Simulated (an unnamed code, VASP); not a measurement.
## Two plane-wave programs on Zr12B

```
Zr B
1.0
     6.46000    0.00000    0.00000
    -4.84500    8.39179    0.00000
     0.00000    0.00000    5.14539
Zr B
12 1
Direct
  0.00716 0.00731 0.00675
  0.16845 0.22279 0.50598
  0.99889 0.32900 0.99890
  0.16018 0.54743 0.50590
  0.99757 0.66595 0.98822
  0.16514 0.89019 0.51045
  0.50430 0.00652 0.99541
  0.66819 0.22451 0.49999
  0.50179 0.33266 0.99311
  0.66083 0.54750 0.49347
  0.50191 0.66315 0.98752
  0.67100 0.89018 0.51418
  0.33514 0.77672 0.25043
```

Alike in both runs: functional PBE; dispersion D3(BJ); k mesh 4 × 3 × 4; occupations gaussian, width 0.05 eV; no spin polarisation.

The unnamed code relaxed the structure, and its values are those at the end. VASP's run is a single point on that final structure, the one shown.

|  | VASP | unnamed code |
| --- | --- | --- |
| version | VASP 6.6.1 | unnamed code |
| potentials or method | VASP PAW PBE potentials, release 64 (Zr_sv, B) | scalar-relativistic, plane waves, PAW |
| plane-wave cutoff (eV) | 520 | 420 |
| valence electrons in the cell | 147 | 147 |

```tsv
	VASP	unnamed code	unnamed code less VASP
rms of the force components (eV/Å)	0.010	0.010	-0.0001
```

Time and hardware:

- unnamed code: 70 s of wall time on 4 threads of an Arm Neoverse V2, started by `dft run input.yaml --threads 4 --pin off --max-ram 10240MiB --backend cpu --events-out ev --progress --plain --runs-dir out`.

Each time is that of a single run on a host shared with other jobs, which can slow it. The unnamed code's time covers its whole relaxation, of 5 steps. The unnamed code was a development build. These times show the scale of the cost.
